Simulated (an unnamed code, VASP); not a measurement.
## One calculation of Mo, two programs

INCAR

```
SYSTEM = Mo
  PREC = Accurate
  ENCUT = 520
  EDIFF = 1E-6
  ISMEAR = 0
  SIGMA = 0.15
  LREAL = .False.
  LASPH = .True.
  NELM = 80
  ALGO = Fast
  ISIF = 2
  LWAVE = .False.
  LCHARG = .False.
  GGA = PS
  NBANDS = 13
```

KPOINTS

```
Automatic mesh
0
Gamma
  22 22 22
  0 0 0
```

Contents of POSCAR:

```
Mo
1.0
   -1.5317250000      1.5710000000      1.5710000000
    1.5317250000     -1.5710000000      1.5710000000
    1.5317250000      1.5710000000     -1.5710000000
Mo
1
Direct
    0.0000000000      0.0000000000      0.0000000000
```

Input for the unnamed code:

```yaml
crystal:
  lattice:
    - [-1.531725, 1.571, 1.571]
    - [1.531725, -1.571, 1.571]
    - [1.531725, 1.571, -1.571]
  atoms:
    - { symbol: Mo, position: [0.0, 0.0, 0.0] }
basis:
  ecutwfc: 420
kpoints:
  mp_grid: { grid: [22, 22, 22] }
hamiltonian:
  xc: pbesol
scf:
  occupations: { method: gaussian, width: 0.15 }
output:
  forces: true
  stress: true
  eigenvalues: true
```

Change from the starting cell: strain -0.0250 x Voigt [1, 0, 0, 0, 0, 0], atoms carried along.

Alike in both runs: task single point; functional PBEsol; k mesh 22 × 22 × 22; occupations gaussian, width 0.15 eV; no spin polarisation.

|  | VASP | unnamed code |
| --- | --- | --- |
| version | VASP 6.6.1 | unnamed code |
| potentials or method | VASP PAW PBE potentials, release 64 (Mo_sv) | scalar-relativistic, plane waves, PAW |
| plane-wave cutoff (eV) | 520 | 420 |
| valence electrons in the cell | 14 | 14 |

|  | VASP | unnamed code | unnamed code less VASP |
| --- | --- | --- | --- |
| gap on the k mesh at the Fermi level (eV) | none | none | - |
| pressure (GPa) | 4.5 | 3.9 | -0.61 |
| traceless stress, the component that is largest in VASP (GPa) | 5.60 | 5.60 | 0.000 |

VASP's potentials were made for PBE, not for PBEsol. A gap of «none» marks a metal or a gap that the smearing closes. With one functional, cell and mesh, what is left measures potentials, basis and numerics.

How long it took:

- unnamed code: 8.5 s of wall time on 1 thread of an Intel Xeon at 2.7 GHz, started by `dft run input.yaml --threads 1 --pin off --max-ram 2560MiB --backend cpu --events-out ev --progress --plain --runs-dir out`.

Each time is that of a single run on a host shared with other jobs, which can slow it. A time includes anything else that the run computed. The unnamed code was a development build.
